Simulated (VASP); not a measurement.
A run of VASP 6.6.1 is set up as follows.

The input INCAR:

```
SYSTEM = Sn2H3Br
ALGO = Normal ; EDIFF = 1E-6
ENCUT = 500 ; GGA = PE
GGA_COMPAT = .FALSE. ; ISIF = 2
ISMEAR = 0 ; LASPH = .TRUE.
LCHARG = .FALSE. ; LREAL = .FALSE.
LWAVE = .FALSE. ; NBANDS = 28
NELM = 120 ; PREC = Accurate
SIGMA = 0.15
```

File KPOINTS:

```
k-points
0
G
  3 3 2
  0 0 0
```

POSCAR

```
Sn2H3Br
1.0
    5.1077229712      0.0000000000      0.0000000000
   -2.5538614856      4.4234178485      0.0000000000
    0.0000000000      0.0000000000      5.9860702389
Sn H Br
2 3 1
Direct
    0.6666666667      0.3333333333      0.7826688737
    0.3333333333      0.6666666667      0.2173311263
    0.5000000000      0.0000000000      0.0000000000
    0.5000000000      0.5000000000      0.0000000000
    0.0000000000      0.5000000000      0.0000000000
    0.0000000000      0.0000000000      0.5000000000
```

Potentials or basis: VASP PAW PBE potentials, release 64 (Sn_d, H, Br).

Command:

```sh
$ cat potpaw_PBE.64/Sn_d/POTCAR potpaw_PBE.64/H/POTCAR potpaw_PBE.64/Br/POTCAR > POTCAR
$ mpirun -np 1 vasp_std > vasp.out
```

Question: Predict the band gap on the k mesh.

Answer: 1.05 eV.

Question: Estimate the largest force.

Answer: 0.034 eV/Å.

Forces in eV/Å, atoms in the order of the input:
```
Sn   0.000  0.000  0.034
Sn   0.000  0.000 -0.034
H    0.000  0.000  0.000
H    0.000  0.000  0.000
H    0.000  0.000  0.000
Br   0.000  0.000  0.000
```

Caveat: the k points lie up to 0.52 Å⁻¹ apart; spin-orbit coupling is left out, which moves the levels of the heavy elements. A k mesh can miss the band edges.

Cost: the PBE single point behind this (6 atoms in its input) took 36 s on one MPI rank of Intel Xeon (Emerald Rapids). The host was shared with other jobs, which can slow a run.
